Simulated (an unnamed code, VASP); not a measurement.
One calculation of Co, two programs

```xyz
2
Lattice="2.4911 0.0000 0.0000 -1.2456 2.1574 0.0000 0.0000 0.0000 4.0356" Properties=species:S:1:pos:R:3 pbc="T T T"
Co    0.0000    1.4382    1.0089
Co    1.2456    0.7191    3.0267
```

Alike in both runs: task relaxation of cell and atoms; functional PBE; k mesh 20 × 20 × 11; occupations fermi-dirac, width 0.1 eV; collinear spin.

|  | VASP | unnamed code |
| --- | --- | --- |
| version | VASP 6.6.1 | unnamed code |
| potentials or method | VASP PAW PBE potentials, release 64 (Co) | PAW with the unnamed code's default frozen-core files, scalar-relativistic |
| plane-wave cutoff (eV) | 600 | 420 |
| valence electrons in the cell | 18 | 34 |

```tsv
	VASP	unnamed code	unnamed code less VASP
net moment per atom (μB)	1.60	1.61	+0.009
size of the moment on the site where the two differ most (μB)	1.62	1.68	+0.065
relaxed volume (Å³/atom)	10.82	10.86	+0.041
relaxed length of the cell vector where the two differ most in proportion (Å)	4.031	4.037	+0.0059
```

Site moments also hang on the region over which each program counts them. VASP's potentials hold 18 valence electrons a cell and the unnamed code's 34, so a difference there can come from the potentials and not from the codes.

Cost of the runs:

|  | VASP | unnamed code |
| --- | --- | --- |
| wall time | not given | 30 s |
| run on | 1 core | 3 threads |
| processor | Intel Xeon 8259CL | Arm Neoverse V1 |
| launch command | `mpirun -np 1 vasp_std > vasp.out` | `dft run input.yaml --threads 3 --pin off --max-ram 9216MiB --backend cpu --events-out ev --progress --plain --runs-dir out` |

Each time is that of a single run on a host shared with other jobs, which can slow it. The unnamed code's time covers its whole relaxation, of 4 steps. The unnamed code was a development build.
